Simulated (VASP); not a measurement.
## K2Al2H7 (a cell with a defect): single point with PBE

The system is K2Al2H7 (a cell with a defect).

```
K H Al
1.0
     0.00000    5.39652    0.00000
     5.39652    0.00000    0.00000
     2.69826    2.69826   -6.27760
K H Al
2 7 2
Direct
  0.39087 0.11265 0.76434
  0.63298 0.87438 0.24560
  0.83382 0.82101 0.86133
  0.27456 0.23789 0.42223
  0.79967 0.32233 0.86225
  0.78976 0.34100 0.39625
  0.15064 0.18236 0.12210
  0.27784 0.66000 0.64764
  0.23878 0.67776 0.12273
  0.94312 0.63866 0.72065
  0.11255 0.35876 0.26791
```

```json
{
 "Program": "VASP 6.6.1",
 "Task": "single point",
 "Functional": "PBE",
 "Potentials or basis": "VASP PAW PBE potentials, release 64 (K_sv, H, Al)",
 "Cutoff": "400 eV",
 "k mesh": "3 × 3 × 2",
 "Occupations": "gaussian, width 0.1 eV",
 "Spin": "no spin polarisation",
 "Dipole correction": "no",
 "Further INCAR settings": "ALGO = Normal; EDIFF = 1e-06; NBANDS = 26"
}
```

```
Pressure               : -0.4 GPa
Largest force          : 0.167 eV/Å
Band gap on the k mesh : zero (an odd number of electrons rules out a gap without spin polarisation)
```

Forces in eV/Å, atoms in the order of the input:
```
K    0.000  0.026  0.005
K    0.002  0.009 -0.001
H    0.011  0.031 -0.004
H    0.004 -0.004 -0.032
H    0.015  0.008  0.003
H   -0.005 -0.012  0.034
H    0.011  0.028 -0.005
H   -0.016 -0.166  0.000
H   -0.009  0.019 -0.005
Al  -0.002  0.050  0.005
Al  -0.010  0.011  0.001
```

Stress tensor (GPa, compression positive):
```
-0.46  0.00 -0.05
 0.00 -1.29 -0.15
-0.05 -0.15  0.51
```

Levels at points of the mesh, in eV from the Fermi level:
| k point | band 12 | band 13 | band 14 | band 15 | band 16 | band 17 | band 18 | band 19 | band 20 | band 21 |
| --- | --- | --- | --- | --- | --- | --- | --- | --- | --- | --- |
| (0.00, 0.00, 0.00) | -3.60 | -3.51 | -3.24 | -3.05 | 0.14 | 1.90 | 2.18 | 3.04 | 3.16 | 3.99 |
| (0.00, 0.00, 0.50) | -3.68 | -3.65 | -3.21 | -2.85 | 0.45 | 2.44 | 2.62 | 2.72 | 3.09 | 3.59 |

Wall time 23 s on 1 thread of Intel Xeon 8481C, on a shared host, peak memory 0.24 GiB.

Caveat: the k points lie up to 0.50 Å⁻¹ apart, too coarse for converged energies and pressures of a metal; an odd number of electrons without spin polarisation forces a metal; a magnetic or distorted state may lie lower.
